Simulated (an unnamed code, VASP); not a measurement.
# HfSi2B2 in VASP and in the unnamed code

File INCAR:

```
  PREC = Accurate
  ENCUT = 600
  EDIFF = 1E-6
  ISMEAR = 0
  SIGMA = 0.1
  LREAL = F
  LASPH = T
  NELM = 60
  ALGO = Normal
  ISIF = 3
  LWAVE = F
  LCHARG = F
  GGA = PE
  IBRION = 2
  NSW = 90
  EDIFFG = -0.04
```

File KPOINTS:

```
regular mesh
0
Gamma
  4 4 4
```

Contents of POSCAR:

```
HfSi2B2
1.0
    5.1208750000      0.0000000000      0.0000000000
    0.0000000000      5.1208750000      0.0000000000
    0.0000000000      0.0000000000      5.1208750000
Hf Si B
2 4 4
Direct
    0.0000000000      0.0000000000      0.0000000000
    0.5000000000      0.5000000000      0.5000000000
    0.7500000000      0.7500000000      0.7500000000
    0.2500000000      0.2500000000      0.7500000000
    0.2500000000      0.7500000000      0.2500000000
    0.7500000000      0.2500000000      0.2500000000
    0.2500000000      0.2500000000      0.2500000000
    0.7500000000      0.7500000000      0.2500000000
    0.7500000000      0.2500000000      0.7500000000
    0.2500000000      0.7500000000      0.7500000000
```

Input for the unnamed code:

```yaml
crystal:
  lattice:
    - [5.120875, 0.0, 0.0]
    - [0.0, 5.120875, 0.0]
    - [0.0, 0.0, 5.120875]
  atoms:
    - { symbol: Hf, position: [0.0, 0.0, 0.0] }
    - { symbol: Hf, position: [0.5, 0.5, 0.5] }
    - { symbol: Si, position: [0.75, 0.75, 0.75] }
    - { symbol: Si, position: [0.25, 0.25, 0.75] }
    - { symbol: Si, position: [0.25, 0.75, 0.25] }
    - { symbol: Si, position: [0.75, 0.25, 0.25] }
    - { symbol: B, position: [0.25, 0.25, 0.25] }
    - { symbol: B, position: [0.75, 0.75, 0.25] }
    - { symbol: B, position: [0.75, 0.25, 0.75] }
    - { symbol: B, position: [0.25, 0.75, 0.75] }
basis:
  ecutwfc: 420
kpoints:
  mp_grid: { grid: [4, 4, 4] }
hamiltonian:
  xc: pbe
scf:
  occupations: { method: gaussian, width: 0.1 }
  lower_state_search: "off"
output:
  forces: true
  stress: true
  eigenvalues: true
relax:
  adjacent_minimum: "off"
  f_tol: 0.04
  max_steps: 70
  cell: { stress_tol: 0.4 }
```

Alike in both runs: task relaxation of cell and atoms; functional PBE; k mesh 4 × 4 × 4; occupations gaussian, width 0.1 eV; no spin polarisation.

|  | VASP | unnamed code |
| --- | --- | --- |
| version | VASP 6.6.1 | unnamed code |
| potentials or method | VASP PAW PBE potentials, release 64 (Hf_pv, Si, B), cutoff 600 eV | scalar-relativistic, plane waves, PAW |
| valence electrons in the cell | 48 | 80 |

The unnamed code gave:

- gap on the k mesh at the Fermi level, each at its own relaxed structure (eV): none
- relaxed volume (Å³/atom): 17.20
- relaxed cell length with the largest relative difference (Å): 5.561

**Question.** What did VASP give for the same quantities?

**Answer.** gap on the k mesh at the Fermi level, each at its own relaxed structure (eV): none; relaxed volume (Å³/atom): 17.37; relaxed cell length with the largest relative difference (Å): 5.579.

A gap of «none» marks a metal or a gap that the smearing closes. VASP's potentials hold 48 valence electrons a cell and the unnamed code's 80, so a difference there can come from the potentials and not from the codes.

Spin-orbit coupling is off throughout. Noted on VASP's run: the volume moved by over 15 %.

How long it took:

- unnamed code: 30 s of wall time on 1 thread of an Intel Xeon Platinum 8488C (Sapphire Rapids), started by `dft run input.yaml --threads 1 --pin off --max-ram 2560MiB --backend cpu --events-out ev --progress --plain --runs-dir out`.

Each time is that of a single run on a shared host, so it is rough. The unnamed code's time covers its whole relaxation, of 7 steps. The unnamed code was a development build. These times show the scale of the cost.
